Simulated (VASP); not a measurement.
# Ge in VASP: single point with PBE

Aim: the single point of Ge with PBE.

Program: VASP 6.6.1. These are calculated values, not measurements. Logs are shortened: lines on timing, memory, paths and dates and some standing lists are left out, and cuts for length are marked.

**1. The cell of the first run**

The cell holds a slab with vacuum, 6 atoms: a = 4.074 Å, b = 4.074 Å, c = 21.201 Å, α = 90.00°, β = 90.00°, γ = 90.00°.

**2. Single point, PBE**

INCAR

```
SYSTEM = Ge
PREC     = Accurate       ! precision mode
ENCUT    = 410            ! plane-wave cutoff, eV
EDIFF    = 1E-6           ! SCF threshold, eV
ISMEAR   = 0              ! smearing method
SIGMA    = 0.03           ! smearing width, eV
LREAL    = .False.        ! projectors in reciprocal space
LASPH    = .True.         ! aspherical terms in the spheres
NELM     = 120            ! most SCF steps
ALGO     = Normal         ! electronic algorithm
ISIF     = 2              ! what is computed and relaxed
LWAVE    = .False.        ! write WAVECAR
LCHARG   = .False.        ! write CHGCAR
LDIPOL   = .True.       
IDIPOL   = 3            
DIPOL    = 0.5 0.5 0.500
GGA      = PE             ! functional
NBANDS   = 51             ! bands
GGA_COMPAT= .False.      
NELMDL   = -8
```

KPOINTS

```
Automatic mesh
0
Gamma
  6 6 1
  0 0 0
```

POSCAR

```
Ge
1.0
    4.0736807561      0.0000000000      0.0000000000
    0.0000000000      4.0736807561      0.0000000000
    0.0000000000      0.0000000000     21.2013182483
Ge
6
Direct
    0.0000000000      0.0000000000      0.3298635011
    0.0000000000      0.5000000000      0.3971480811
    0.5000000000      0.5000000000      0.4665010178
    0.5000000000      1.0000000000      0.5334990032
    0.0000000000      0.0000000000      0.6028519165
    0.0000000000      0.5000000000      0.6701364804
```

Potentials or basis: VASP PAW PBE potentials, release 64 (Ge_d).

Started as:

```console
$ cat potpaw_PBE.64/Ge_d/POTCAR > POTCAR
$ mpirun -np 1 vasp_std > vasp.out
```

OUTCAR:

```text
SYSTEM = Ge
   PREC = Accurate
   ENCUT = 410
   EDIFF = 1E-6
   ISMEAR = 0
   LREAL = .False.
   LASPH = .True.
   NELM = 120
   ISIF = 2
   GGA = PE
   NELMDL = -8

 ion  position               nearest neighbor table
   1  0.000  0.000  0.330-   2 2.49   2 2.49
   2  0.000  0.500  0.397-   1 2.49   1 2.49   3 2.51   3 2.51
   3  0.500  0.500  0.467-   4 2.48   4 2.48   2 2.51   2 2.51
   4  0.500  0.000  0.533-   3 2.48   3 2.48   5 2.51   5 2.51
   5  0.000  0.000  0.603-   6 2.49   6 2.49   4 2.51   4 2.51
   6  0.000  0.500  0.670-   5 2.49   5 2.49

  LATTYP: Found a simple tetragonal cell.
 ALAT       =     4.0736807561
 C/A-ratio  =     5.2044623812

  Lattice vectors:

 A1 = (   4.0736807561,   0.0000000000,   0.0000000000)
 A2 = (   0.0000000000,   4.0736807561,   0.0000000000)
 A3 = (   0.0000000000,   0.0000000000,  21.2013182483)

Analysis of symmetry for initial positions (statically):
=====================================================================
 Subroutine PRICEL returns:
 Original cell was already a primitive cell.

 Routine SETGRP: Setting up the symmetry group for a
 simple tetragonal supercell.

 Subroutine GETGRP returns: Found  8 space group operations
 (whereof  4 operations were pure point group operations)
 out of a pool of 16 trial point group operations.

The static configuration has the point symmetry C_2v.
 The point group associated with its full space group is D_2h.

Analysis of symmetry for dynamics (positions and initial velocities):
=====================================================================
 Subroutine PRICEL returns:
 Original cell was already a primitive cell.

 Routine SETGRP: Setting up the symmetry group for a
 simple tetragonal supercell.

 Subroutine GETGRP returns: Found  8 space group operations
 (whereof  4 operations were pure point group operations)
 out of a pool of 16 trial point group operations.

The dynamic configuration has the point symmetry C_2v.
 The point group associated with its full space group is D_2h.

 Subroutine INISYM returns: Found  8 space group operations
 (whereof  4 operations are pure point group operations),
 and found     1 'primitive' translations

----------------------------------------------------------------------------------------

                                     Primitive cell

  volume of cell :     351.8332

  direct lattice vectors                    reciprocal lattice vectors
     4.073680756  0.000000000  0.000000000     0.245478244  0.000000000  0.000000000
     0.000000000  4.073680756  0.000000000     0.000000000  0.245478244  0.000000000
     0.000000000  0.000000000 21.201318248     0.000000000  0.000000000  0.047166878

  length of vectors
     4.073680756  4.073680756 21.201318248     0.245478244  0.245478244  0.047166878

  position of ions in fractional coordinates (direct lattice)
     0.000000000  0.000000000  0.329863501
     0.000000000  0.500000000  0.397148081
     0.500000000  0.500000000  0.466501018
     0.500000000  0.000000000  0.533499003
     0.000000000  0.000000000  0.602851917
     0.000000000  0.500000000  0.670136480

  ion indices of the primitive-cell ions
   primitive index   ion index
                 1           1
                 2           2
                 3           3
                 4           4
                 5           5
                 6           6

----------------------------------------------------------------------------------------

 KPOINTS: Automatic mesh

Automatic generation of k-mesh.
 Grid dimensions read from file:
 generate k-points for:    6    6    1

 Generating k-lattice:

  Cartesian coordinates                     Fractional coordinates (reciprocal lattice)
     0.040913041  0.000000000  0.000000000     0.166666667  0.000000000  0.000000000
     0.000000000  0.040913041  0.000000000     0.000000000  0.166666667  0.000000000
     0.000000000  0.000000000  0.047166878     0.000000000  0.000000000  1.000000000

  Length of vectors
     0.040913041  0.040913041  0.047166878

  Shift w.r.t. Gamma in fractional coordinates (k-lattice)
     0.000000000  0.000000000  0.000000000

 Subroutine IBZKPT returns following result:
 ===========================================

 Found     16 irreducible k-points:

 Following reciprocal coordinates:
            Coordinates               Weight
  0.000000  0.000000  0.000000      1.000000
  0.166667  0.000000  0.000000      2.000000
  0.000000  0.166667  0.000000      2.000000
  0.333333  0.000000  0.000000      2.000000
  0.000000  0.333333  0.000000      2.000000
  0.500000  0.000000  0.000000      1.000000
[... 8 lines left out ...]
 -0.333333  0.500000  0.000000      2.000000
  0.500000  0.500000  0.000000      1.000000
   k-points           NKPTS =     16   k-points in BZ     NKDIM =     16   number of bands    NBANDS=     51
   number of dos      NEDOS =    301   number of ions     NIONS =      6
   total plane-waves  NPLWV = 109760
   dimension x,y,z NGX =    28 NGY =   28 NGZ =  140
   dimension x,y,z NGXF=    56 NGYF=   56 NGZF=  280
   ions per type =               6
   NGX,Y,Z   is equivalent  to a cutoff of  11.43, 11.43, 10.98 a.u.
   NGXF,Y,Z  is equivalent  to a cutoff of  22.85, 22.85, 21.96 a.u.
 SYSTEM =  Ge
   PREC   = accura    normal or accurate (medium, high low for compatibility)
   ISTART =      0    job   : 0-new  1-cont  2-samecut
   ICHARG =      2    charge: 1-file 2-atom 10-const
   ISPIN  =      1    spin polarized calculation?
   LNONCOLLINEAR =      F non collinear calculations
   LSORBIT =      F    spin-orbit coupling
   LASPH  =      T    aspherical Exc in radial PAW
   ENCUT  =  410.0 eV  30.13 Ry    5.49 a.u.   6.73  6.73 35.00*2*pi/ulx,y,z
   NELM   =    120;   NELMIN=  2; NELMDL= -8     # of ELM steps
   EDIFF  = 0.1E-05   stopping-criterion for ELM
   LREAL  =      F    real-space projection
   EDIFFG = 0.1E-04   stopping-criterion for IOM
   NSW    =      0    number of steps for IOM
   IBRION =     -1    ionic relax: 0-MD 1-quasi-New 2-CG
   NFREE  =      0    steps in history (QN), initial steepest desc. (CG)
   ISIF   =      2    stress and relaxation
   ISYM   =      2    0-nonsym 1-usesym 2-fastsym
   POTIM  = 0.5000    time-step for ionic-motion
   TEBEG  =    0.0;   TEEND  =   0.0 temperature during run
   PSTRESS=    0.0 pullay stress
   NELECT =      84.0000    total number of electrons
   NUPDOWN=      -1.0000    fix difference up-down
   EMIN   =  10.00;   EMAX   =-10.00  energy-range for DOS
   EFERMI =   0.00;   METHOD = LEGACY
   ISMEAR =     0;   SIGMA  =   0.03  broadening in eV -4-tet -1-fermi 0-gaus
   EFERMI_NEDOS =   21; number of points for ismear=-14 and -15
   IALGO  =     38    algorithm
   IMIX   =      4    mixing-type and parameters
     AMIX     =   0.40;   BMIX     =  1.00
     AMIX_MAG =   1.60;   BMIX_MAG =  1.00
  volume/ion in A,a.u.               =      58.64       395.71
  Fermi-wavevector in a.u.,A,eV,Ry     =   1.015599  1.919204 14.033614  1.031442
  Thomas-Fermi vector in A             =   2.148894
   LORBIT       =      0    0 simple, 1 ext, 2 COOP (PROOUT), +10 PAW based schemes
   GGA     = PE    functional components
   LHFCALC =     F    Hartree Fock is set to
   AEXX    =    0.0000 exact exchange contribution
   IVDW    =     0    specifies the selected vdW correction
   LEPSILON=     F    determine dielectric tensor
   LRPA    =     F    only Hartree local field effects (RPA)
 non-spin polarized calculation
 Gauss-broadening in eV      SIGMA  =   0.03
  energy-cutoff  :      410.00
  volume of cell :      351.83
 maximum number of plane-waves:      6658
   NGX = 13   NGY = 13   NGZ = 71

 dipolmoment           0.000000      0.000000      0.000000 electrons x Angstroem

 number of electron      83.9999901 magnetization

 dipolmoment           0.000000      0.000000     -0.000000 electrons x Angstroem

 Free energy of the ion-electron system (eV)
  ---------------------------------------------------
  ext. energy  EPLUGINS =         0.00000000
  ---------------------------------------------------
  free energy    TOTEN  =       -24.23269606 eV

  energy without entropy =      -24.23105503  energy(sigma->0) =      -24.23187554

 E-fermi :  -1.2235     XC(G=0):  -4.7768

 val. band max:       -1.2933442709   @ k =   0.1667   0.0000   0.0000
 cond. band min:      -1.2078638887   @ k =   0.3333   0.1667   0.0000
 fundamental gap:      0.0854803822
 Fermi energy:        -1.2234756176

 k-point     1 :       0.0000    0.0000    0.0000
  band No.  band energies     occupation
      1     -25.6587      2.00000
      2     -25.6006      2.00000
      3     -25.5971      2.00000
      4     -25.5914      2.00000
      5     -25.5721      2.00000
      6     -25.5507      2.00000
[... 43 lines left out ...]
     50       2.7143      0.00000
     51       3.2489      0.00000

 k-point     2 :       0.1667    0.0000    0.0000
  band No.  band energies     occupation
      1     -25.6593      2.00000
      2     -25.6108      2.00000
      3     -25.5899      2.00000
      4     -25.5868      2.00000
      5     -25.5683      2.00000
      6     -25.5513      2.00000
[... 43 lines left out ...]
     50       2.8500      0.00000
     51       3.4215      0.00000

 k-point     3 :       0.0000    0.1667    0.0000
  band No.  band energies     occupation
      1     -25.6620      2.00000
      2     -25.6013      2.00000
      3     -25.6005      2.00000
      4     -25.5830      2.00000
      5     -25.5762      2.00000
      6     -25.5362      2.00000
[... 43 lines left out ...]
     50       2.9174      0.00000
     51       3.3081      0.00000
[... 595 lines left out ...]
 k-point    15 :      -0.3333    0.5000    0.0000
  band No.  band energies     occupation
      1     -25.6432      2.00000
      2     -25.6432      2.00000
      3     -25.5921      2.00000
      4     -25.5921      2.00000
      5     -25.5313      2.00000
      6     -25.5313      2.00000
[... 43 lines left out ...]
     50       3.8905      0.00000
     51       4.9102      0.00000

 k-point    16 :       0.5000    0.5000    0.0000
  band No.  band energies     occupation
      1     -25.6443      2.00000
      2     -25.6443      2.00000
      3     -25.5873      2.00000
      4     -25.5873      2.00000
      5     -25.5294      2.00000
      6     -25.5294      2.00000
[... 43 lines left out ...]
     50       4.1274      0.00000
     51       4.2830      0.00000

------------------------ aborting loop because EDIFF is reached ----------------------------------------

 vacuum level on the upper side and lower side of the slab       (xc-potential included)        -0.128        -0.128

  FORCE on cell =-STRESS in cart. coord.  units (eV):
  Direction    XX          YY          ZZ          XY          YZ          ZX
  --------------------------------------------------------------------------------------
  -------------------------------------------------------------------------------------
  Total       -1.6723713     -0.4068884     -0.2654203      0.0000000      0.0000000      0.0000000
  in kB       -7.6156405     -1.8528873     -1.2086703      0.0000000      0.0000000      0.0000000
  external PRESSURE =      -3.5590660 kB  Pullay stress =       0.0000000 kB

 VOLUME and BASIS-vectors are now :
 -----------------------------------------------------------------------------
  energy-cutoff  :      410.00
  volume of cell :      351.83
      direct lattice vectors                 reciprocal lattice vectors
     4.073680756  0.000000000  0.000000000     0.245478244  0.000000000  0.000000000
     0.000000000  4.073680756  0.000000000     0.000000000  0.245478244  0.000000000
     0.000000000  0.000000000 21.201318248     0.000000000  0.000000000  0.047166878

 POSITION                                       TOTAL-FORCE (eV/Angst)
 -----------------------------------------------------------------------------------
      0.00000      0.00000      6.99354         0.000000      0.000000     -0.011803
      0.00000      2.03684      8.42006         0.000000      0.000000      0.004219
      2.03684      2.03684      9.89044         0.000000      0.000000     -0.002291
      2.03684      0.00000     11.31088         0.000000      0.000000      0.002291
      0.00000      0.00000     12.78126         0.000000      0.000000     -0.004219
      0.00000      2.03684     14.20778         0.000000      0.000000      0.011803
 -----------------------------------------------------------------------------------
    total drift:                                0.000000      0.000000     -0.000047

  FREE ENERGIE OF THE ION-ELECTRON SYSTEM (eV)
  ---------------------------------------------------
  free  energy   TOTEN  =       -24.2326960594 eV

  energy  without entropy=      -24.2310550266  energy(sigma->0) =      -24.23187554

 vacuum level on the upper side and lower side of the slab         3.541         3.541
```

Wall time 6.5 min (1 thread of Intel Xeon 8481C, shared host); peak memory 0.38 GiB.

Results:

- Free energy: -24.2327 eV
- Largest force: 0.012 eV/Å
- Band gap on the k mesh: zero (bands 42 and 43 overlap by 0.97 eV)

Forces in eV/Å, atoms in the order of the input:
```
Ge   0.000  0.000 -0.012
Ge   0.000  0.000  0.004
Ge   0.000  0.000 -0.002
Ge   0.000  0.000  0.002
Ge   0.000  0.000 -0.004
Ge   0.000  0.000  0.012
```

Levels at points of the mesh, in eV from the Fermi level:
```tsv
k point	band 40	band 41	band 42	band 43	band 44	band 45
(0.00, 0.00, 0.00)	-0.88	-0.12	0.59	1.32	1.55	1.60
(0.50, 0.00, 0.00)	-1.01	-0.75	-0.71	0.36	0.42	2.14
(0.00, 0.50, 0.00)	-0.84	-0.78	-0.78	1.62	1.62	2.26
(0.50, 0.50, 0.00)	-2.70	-0.78	-0.78	-0.38	-0.38	2.61
```

The gap in the log of VASP goes by the Fermi energy; the results here count the filled bands.